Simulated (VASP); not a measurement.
# C in VASP: further runs

Runs on C. Level: PBE+D3(BJ). Tasks: single point.

All numbers are computed with VASP 6.6.1; they aren't measurements. Logs are shortened: lines on timing, memory, paths and dates and some standing lists are left out, and cuts for length are marked.

### 1 The cell of the first run

The cell holds a slab with vacuum, 2 atoms: a = 2.466 Å, b = 2.466 Å, c = 28.000 Å, α = 90.00°, β = 90.00°, γ = 120.00°.

### 2 Single point, PBE+D3(BJ)

INCAR

```
SYSTEM = C
PREC     = Accurate       ! precision mode
ENCUT    = 520            ! plane-wave cutoff, eV
EDIFF    = 1E-6           ! SCF threshold, eV
ISMEAR   = -4             ! smearing method
SIGMA    = 0.1            ! smearing width, eV
LREAL    = .FALSE.        ! projectors in reciprocal space
LASPH    = .TRUE.         ! aspherical terms in the spheres
NELM     = 120            ! most SCF steps
ALGO     = Normal         ! electronic algorithm
ISIF     = 2              ! what is computed and relaxed
LWAVE    = .FALSE.        ! write WAVECAR
LCHARG   = .TRUE.         ! write CHGCAR
LDIPOL   = .TRUE.       
IDIPOL   = 3            
DIPOL    = 0.5 0.5 0.500
GGA      = PE             ! functional
IVDW     = 12             ! dispersion correction
LELF     = .TRUE.         ! ELF
LVHAR    = .TRUE.       
LVACPOTAV= .TRUE.       
NBANDS   = 11             ! bands
GGA_COMPAT= .FALSE.      
NELMDL   = -8
```

KPOINTS

```
Automatic mesh
0
G
  21 21 1
  0 0 0
```

POSCAR

```
C
1.0
    2.4657189577      0.0000000000      0.0000000000
   -1.2328594788      2.1353752560      0.0000000000
    0.0000000000      0.0000000000     28.0000000000
C
2
Direct
    0.3333333333      0.6666666667      0.5000000000
    0.6666666667      0.3333333333      0.5000000000
```

Potentials or basis: VASP PAW PBE potentials, release 64 (C).

Run with:

```sh
> cat potpaw_PBE.64/C/POTCAR > POTCAR
> mpirun -np 1 vasp_std > vasp.out
```

OUTCAR:

```text
SYSTEM = C
   PREC = Accurate
   ENCUT = 520
   EDIFF = 1E-6
   ISMEAR = -4
   LREAL = .FALSE.
   LASPH = .TRUE.
   NELM = 120
   ISIF = 2
   GGA = PE
   IVDW = 12
   NELMDL = -8
 IVDW          = 12

 ion  position               nearest neighbor table
   1  0.333  0.667  0.500-   2 1.42   2 1.42   2 1.42
   2  0.667  0.333  0.500-   1 1.42   1 1.42   1 1.42

  LATTYP: Found a hexagonal cell.
 ALAT       =     2.4657189577
 C/A-ratio  =    11.3557142888

  Lattice vectors:

 A1 = (   2.4657189577,   0.0000000000,   0.0000000000)
 A2 = (  -1.2328594788,   2.1353752560,   0.0000000000)
 A3 = (   0.0000000000,   0.0000000000,  28.0000000000)

Analysis of symmetry for initial positions (statically):
=====================================================================
 Subroutine PRICEL returns:
 Original cell was already a primitive cell.

 Routine SETGRP: Setting up the symmetry group for a
 hexagonal supercell.

 Subroutine GETGRP returns: Found 24 space group operations
 (whereof 24 operations were pure point group operations)
 out of a pool of 24 trial point group operations.

The static configuration has the point symmetry D_6h.

Analysis of symmetry for dynamics (positions and initial velocities):
=====================================================================
 Subroutine PRICEL returns:
 Original cell was already a primitive cell.

 Routine SETGRP: Setting up the symmetry group for a
 hexagonal supercell.

 Subroutine GETGRP returns: Found 24 space group operations
 (whereof 24 operations were pure point group operations)
 out of a pool of 24 trial point group operations.

The dynamic configuration has the point symmetry D_6h.

 Subroutine INISYM returns: Found 24 space group operations
 (whereof 24 operations are pure point group operations),
 and found     1 'primitive' translations

----------------------------------------------------------------------------------------

                                     Primitive cell

  volume of cell :     147.4266

  direct lattice vectors                    reciprocal lattice vectors
     2.465718958  0.000000000  0.000000000     0.405561225  0.234150882  0.000000000
    -1.232859479  2.135375256  0.000000000     0.000000000  0.468301764  0.000000000
     0.000000000  0.000000000 28.000000000     0.000000000  0.000000000  0.035714286

  length of vectors
     2.465718958  2.465718958 28.000000000     0.468301764  0.468301764  0.035714286

  position of ions in fractional coordinates (direct lattice)
     0.333333333  0.666666667  0.500000000
     0.666666667  0.333333333  0.500000000

  ion indices of the primitive-cell ions
   primitive index   ion index
                 1           1
                 2           2

----------------------------------------------------------------------------------------

 KPOINTS: Automatic mesh

Automatic generation of k-mesh.
 Grid dimensions read from file:
 generate k-points for:   21   21    1

 Generating k-lattice:

  Cartesian coordinates                     Fractional coordinates (reciprocal lattice)
     0.019312439  0.011150042  0.000000000     0.047619048 -0.000000000  0.000000000
     0.000000000  0.022300084  0.000000000     0.000000000  0.047619048  0.000000000
     0.000000000  0.000000000  0.035714286     0.000000000  0.000000000  1.000000000

  Length of vectors
     0.022300084  0.022300084  0.035714286

  Shift w.r.t. Gamma in fractional coordinates (k-lattice)
     0.000000000  0.000000000  0.000000000

 TETIRR: Found    229 inequivalent tetrahedra from     2646

 Subroutine IBZKPT returns following result:
 ===========================================

 Found     48 irreducible k-points:

 Following reciprocal coordinates:
            Coordinates               Weight
  0.000000  0.000000  0.000000      1.000000
  0.047619  0.000000  0.000000      6.000000
  0.095238  0.000000  0.000000      6.000000
  0.142857  0.000000  0.000000      6.000000
  0.190476  0.000000  0.000000      6.000000
  0.238095  0.000000  0.000000      6.000000
[... 16 lines left out ...]
  0.142857  0.095238  0.000000     12.000000
  0.190476  0.095238  0.000000     12.000000
 [... further k-points ...]
   k-points           NKPTS =     48   k-points in BZ     NKDIM =     48   number of bands    NBANDS=     11
   number of dos      NEDOS =    301   number of ions     NIONS =      2
   total plane-waves  NPLWV =  68040
   dimension x,y,z NGX =    18 NGY =   18 NGZ =  210
   dimension x,y,z NGXF=    36 NGYF=   36 NGZF=  420
   ions per type =               2
   NGX,Y,Z   is equivalent  to a cutoff of  12.14, 12.14, 12.47 a.u.
   NGXF,Y,Z  is equivalent  to a cutoff of  24.27, 24.27, 24.94 a.u.
 SYSTEM =  C
   PREC   = accura    normal or accurate (medium, high low for compatibility)
   ISTART =      0    job   : 0-new  1-cont  2-samecut
   ICHARG =      2    charge: 1-file 2-atom 10-const
   ISPIN  =      1    spin polarized calculation?
   LNONCOLLINEAR =      F non collinear calculations
   LSORBIT =      F    spin-orbit coupling
   LASPH  =      T    aspherical Exc in radial PAW
   ENCUT  =  520.0 eV  38.22 Ry    6.18 a.u.   4.58  4.58 52.06*2*pi/ulx,y,z
   NELM   =    120;   NELMIN=  2; NELMDL= -8     # of ELM steps
   EDIFF  = 0.1E-05   stopping-criterion for ELM
   LREAL  =      F    real-space projection
   EDIFFG = 0.1E-04   stopping-criterion for IOM
   NSW    =      0    number of steps for IOM
   IBRION =     -1    ionic relax: 0-MD 1-quasi-New 2-CG
   NFREE  =      0    steps in history (QN), initial steepest desc. (CG)
   ISIF   =      2    stress and relaxation
   ISYM   =      2    0-nonsym 1-usesym 2-fastsym
   POTIM  = 0.5000    time-step for ionic-motion
   TEBEG  =    0.0;   TEEND  =   0.0 temperature during run
   PSTRESS=    0.0 pullay stress
   NELECT =       8.0000    total number of electrons
   NUPDOWN=      -1.0000    fix difference up-down
   EMIN   =  10.00;   EMAX   =-10.00  energy-range for DOS
   EFERMI =   0.00;   METHOD = LEGACY
   ISMEAR =    -4;   SIGMA  =   0.10  broadening in eV -4-tet -1-fermi 0-gaus
   EFERMI_NEDOS =   21; number of points for ismear=-14 and -15
   IALGO  =     38    algorithm
   IMIX   =      4    mixing-type and parameters
     AMIX     =   0.40;   BMIX     =  1.00
     AMIX_MAG =   1.60;   BMIX_MAG =  1.00
  volume/ion in A,a.u.               =      73.71       497.44
  Fermi-wavevector in a.u.,A,eV,Ry     =   0.619792  1.171238  5.226577  0.384143
  Thomas-Fermi vector in A             =   1.678715
   LORBIT       =      0    0 simple, 1 ext, 2 COOP (PROOUT), +10 PAW based schemes
   GGA     = PE    functional components
   LHFCALC =     F    Hartree Fock is set to
   AEXX    =    0.0000 exact exchange contribution
   IVDW    =    12    specifies the selected vdW correction
   LEPSILON=     F    determine dielectric tensor
   LRPA    =     F    only Hartree local field effects (RPA)
 non-spin polarized calculation
 Fermi weights with tetrahedron method witout Bloechl corrections
  energy-cutoff  :      520.00
  volume of cell :      147.43
 maximum number of plane-waves:      4032
   NGX =  9   NGY =  9   NGZ =105

 number of electron       7.9999997 magnetization

 dipolmoment           0.000000      0.000000     -0.000000 electrons x Angstroem

 Free energy of the ion-electron system (eV)
  ---------------------------------------------------
  ext. energy  EPLUGINS =         0.00000000
  ---------------------------------------------------
  free energy    TOTEN  =       -18.45053003 eV

  energy without entropy =      -18.45053003  energy(sigma->0) =      -18.45053003

 E-fermi :  -3.1708     XC(G=0):  -1.5650

 val. band max:       -3.1708488371   @ k =   0.3333   0.3333   0.0000
 cond. band min:      -3.1708488322   @ k =   0.3333   0.3333   0.0000
 fundamental gap:      0.0000000049
 Fermi energy:        -3.1708042195

 k-point     1 :       0.0000    0.0000    0.0000
  band No.  band energies     occupation
      1     -22.6960      2.00000
      2     -10.7902      2.00000
      3      -6.2169      2.00000
      4      -6.2169      2.00000
      5       0.0907      0.00000
      6       0.8573      0.00000
      7       1.1012      0.00000
      8       1.4847      0.00000
      9       1.7389      0.00000
     10       2.4905      0.00000
     11       2.8467      0.00000

 k-point     2 :       0.0476    0.0000    0.0000
  band No.  band energies     occupation
      1     -22.6424      2.00000
      2     -10.7262      2.00000
      3      -6.4370      2.00000
      4      -6.3327      2.00000
      5       0.1635      0.00000
      6       0.9311      0.00000
      7       1.1759      0.00000
      8       1.5591      0.00000
      9       1.8133      0.00000
     10       2.5646      0.00000
     11       2.9207      0.00000

 k-point     3 :       0.0952    0.0000    0.0000
  band No.  band energies     occupation
      1     -22.4818      2.00000
      2     -10.5346      2.00000
      3      -7.0546      2.00000
      4      -6.6499      2.00000
      5       0.3816      0.00000
      6       1.1525      0.00000
      7       1.4001      0.00000
      8       1.7822      0.00000
      9       2.0365      0.00000
     10       2.7868      0.00000
     11       3.1426      0.00000

 k-point     4 :       0.1429    0.0000    0.0000
  band No.  band energies     occupation
      1     -22.2147      2.00000
      2     -10.2172      2.00000
      3      -7.9704      2.00000
      4      -7.0981      2.00000
      5       0.7453      0.00000
      6       1.5211      0.00000
      7       1.7738      0.00000
      8       2.1540      0.00000
      9       2.4085      0.00000
     10       3.1569      0.00000
     11       3.5124      0.00000

 k-point     5 :       0.1905    0.0000    0.0000
  band No.  band energies     occupation
      1     -21.8421      2.00000
      2      -9.7770      2.00000
      3      -9.0783      2.00000
      4      -7.6030      2.00000
      5       1.2540      0.00000
      6       2.0357      0.00000
      7       2.2970      0.00000
      8       2.6740      0.00000
      9       2.9291      0.00000
     10       3.6737      0.00000
     11       4.0288      0.00000
[... 211 lines left out ...]
 k-point    21 :       0.4762    0.0476    0.0000
  band No.  band energies     occupation
      1     -17.4191      2.00000
      2     -16.3782      2.00000
      3      -9.7730      2.00000
      4      -5.4825      2.00000
      5      -1.5050      0.00000
      6       4.4402      0.00000
      7       7.9895      0.00000
      8       8.1460      0.00000
      9       8.7842      0.00000
     10       9.0306      0.00000
     11       9.3955      0.00000

 k-point    22 :       0.0952    0.0952    0.0000
  band No.  band energies     occupation
      1     -22.0548      2.00000
      2     -10.0277      2.00000
      3      -8.3146      2.00000
      4      -7.5166      2.00000
      5       0.9637      0.00000
      6       1.7421      0.00000
      7       1.9981      0.00000
      8       2.3770      0.00000
      9       2.6318      0.00000
     10       3.3789      0.00000
     11       3.7348      0.00000

 k-point    23 :       0.1429    0.0952    0.0000
  band No.  band energies     occupation
      1     -21.6830      2.00000
      2      -9.5894      2.00000
      3      -9.2538      2.00000
      4      -8.1209      2.00000
      5       1.4727      0.00000
      6       2.2566      0.00000
      7       2.5212      0.00000
      8       2.8970      0.00000
      9       3.1526      0.00000
     10       3.8959      0.00000
     11       4.2527      0.00000

 k-point    24 :       0.1905    0.0952    0.0000
  band No.  band energies     occupation
      1     -21.2076      2.00000
      2     -10.3488      2.00000
      3      -9.0341      2.00000
      4      -8.6943      2.00000
      5       2.1261      0.00000
      6       2.9131      0.00000
      7       3.1939      0.00000
      8       3.5622      0.00000
      9       3.8219      0.00000
     10       4.1133      0.00000
     11       4.5671      0.00000

 [... further k-points ...]

------------------------ aborting loop because EDIFF is reached ----------------------------------------

 Edisp (eV)   -0.17715

 E8    (eV) :    -0.0555

  FORCE on cell =-STRESS in cart. coord.  units (eV):
  Direction    XX          YY          ZZ          XY          YZ          ZX
  --------------------------------------------------------------------------------------
  -------------------------------------------------------------------------------------
  Total       0.07706     0.07706    -0.01078     0.00000     0.00000    -0.00000
  in kB       0.83749     0.83749    -0.11719     0.00000     0.00000    -0.00000
  external pressure =        0.52 kB  Pullay stress =        0.00 kB

 VOLUME and BASIS-vectors are now :
 -----------------------------------------------------------------------------
  energy-cutoff  :      520.00
  volume of cell :      147.43
      direct lattice vectors                 reciprocal lattice vectors
     2.465718958  0.000000000  0.000000000     0.405561225  0.234150882  0.000000000
    -1.232859479  2.135375256  0.000000000     0.000000000  0.468301764  0.000000000
     0.000000000  0.000000000 28.000000000     0.000000000  0.000000000  0.035714286

 POSITION                                       TOTAL-FORCE (eV/Angst)
 -----------------------------------------------------------------------------------
     -0.00000      1.42358     14.00000        -0.000000      0.000000      0.000000
      1.23286      0.71179     14.00000         0.000000     -0.000000      0.000000
 -----------------------------------------------------------------------------------
    total drift:                                0.000000     -0.000000      0.000000

  FREE ENERGIE OF THE ION-ELECTRON SYSTEM (eV)
  ---------------------------------------------------
  free  energy   TOTEN  =       -18.6276797728 eV

  energy  without entropy=      -18.6276797728  energy(sigma->0) =      -18.62767977

 vacuum level on the upper side and lower side of the slab         1.073         1.073
```

It took 2.7 min on 1 thread of Intel Xeon 8481C, shared host; peak memory 0.28 GiB.

Results:

```yaml
Free_energy: -18.6277 eV
Band_gap_on_the_k_mesh: zero (filled and empty bands touch)
Dispersion_energy_per_atom: -0.089 eV
```

Levels at points of the mesh, in eV from the Fermi level:
```
           k point  band 2  band 3  band 4  band 5  band 6  band 7
(0.00, 0.00, 0.00)   -7.62   -3.05   -3.05    3.26    4.03    4.27
```

Caveat: tetrahedron occupations give inexact forces and stress in metals.

### 3 Single point, PBE+D3(BJ)

This run uses another cell than the first one.

INCAR

```
PREC     = Accurate       # precision mode
ENCUT    = 520            # plane-wave cutoff, eV
EDIFF    = 1E-6           # SCF threshold, eV
ISMEAR   = 0              # smearing method
SIGMA    = 0.1            # smearing width, eV
LREAL    = False          # projectors in reciprocal space
LASPH    = True           # aspherical terms in the spheres
NELM     = 120            # most SCF steps
ALGO     = Normal         # electronic algorithm
ISIF     = 2              # what is computed and relaxed
LWAVE    = False          # write WAVECAR
LCHARG   = False          # write CHGCAR
LDIPOL   = True         
IDIPOL   = 3            
DIPOL    = 0.5 0.5 0.257
GGA      = PE             # functional
IVDW     = 12             # dispersion correction
NBANDS   = 11             # bands
GGA_COMPAT= False        
NELMDL   = -8
```

KPOINTS

```
Automatic mesh
0
Gamma
  15 15 1
```

POSCAR

```
C
1.0
    2.4657189590      0.0000000000      0.0000000000
   -1.2328594795      2.1353752571      0.0000000000
    0.0000000000      0.0000000000     17.5000000000
C
2
Direct
    0.3333333333      0.6666666667      0.2571428571
    0.6666666667      0.3333333333      0.2571428571
```

Potentials or basis: VASP PAW PBE potentials, release 64 (C).

Run with:

```sh
> cat potpaw_PBE.64/C/POTCAR > POTCAR
> mpirun -np 1 vasp_std > vasp.out
```

Wall time 40 s (1 thread of Intel Xeon 8481C, shared host); peak memory 0.2 GiB.

Results (log left out):

```yaml
Free_energy: -18.6263 eV
Band_gap_on_the_k_mesh: zero (filled and empty bands touch)
Dispersion_energy_per_atom: -0.089 eV
```

Levels at points of the mesh, in eV from the Fermi level:
```csv
k point,band 1,band 2,band 3,band 4,band 5,band 6,band 7,band 8,band 9
"(0.00, 0.00, 0.00)",-19.53,-7.62,-3.05,-3.05,3.26,4.09,4.51,5.80,6.37
```
